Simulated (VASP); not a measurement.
Here is a VASP 6.6.1 calculation.

File INCAR:

```
PREC = Accurate
ENCUT = 520
EDIFF = 1E-8
ISMEAR = -1
SIGMA = 0.1
LREAL = False
LASPH = True
NELM = 60
ALGO = Normal
ISIF = 2
LWAVE = False
LCHARG = False
GGA = PE
IBRION = 8
NSW = 1
```

The input KPOINTS:

```
Automatic mesh
0
Gamma
  12 12 10
```

POSCAR

```
HfB2
1.0
    3.1400000000      0.0000000000      0.0000000000
   -1.5700000000      2.7193200000      0.0000000000
    0.0000000000      0.0000000000      3.4800000000
Hf B
1 2
Direct
    0.0000000000      0.0000000000      0.0000000000
    0.3333333333      0.6666666667      0.5000000000
    0.6666666667      0.3333333333      0.5000000000
```

Potentials or basis: VASP PAW PBE potentials, release 64 (Hf_pv, B).

Command:

```sh
$ cat potpaw_PBE.64/Hf_pv/POTCAR potpaw_PBE.64/B/POTCAR > POTCAR
$ mpirun -np 1 vasp_std > vasp.out
```

Estimate the highest phonon frequency at Γ.

805 cm⁻¹.

Phonon frequencies in cm⁻¹ (negative: imaginary):
```csv
q point,frequencies
"(0.000, 0.000, 0.000)",0 0 0 440 440 468 533 805 805
```

Time and hardware: the PBE phonon run behind this took 23 min of wall time on one MPI rank of AMD EPYC 7571. The host was shared, so the time is rough.
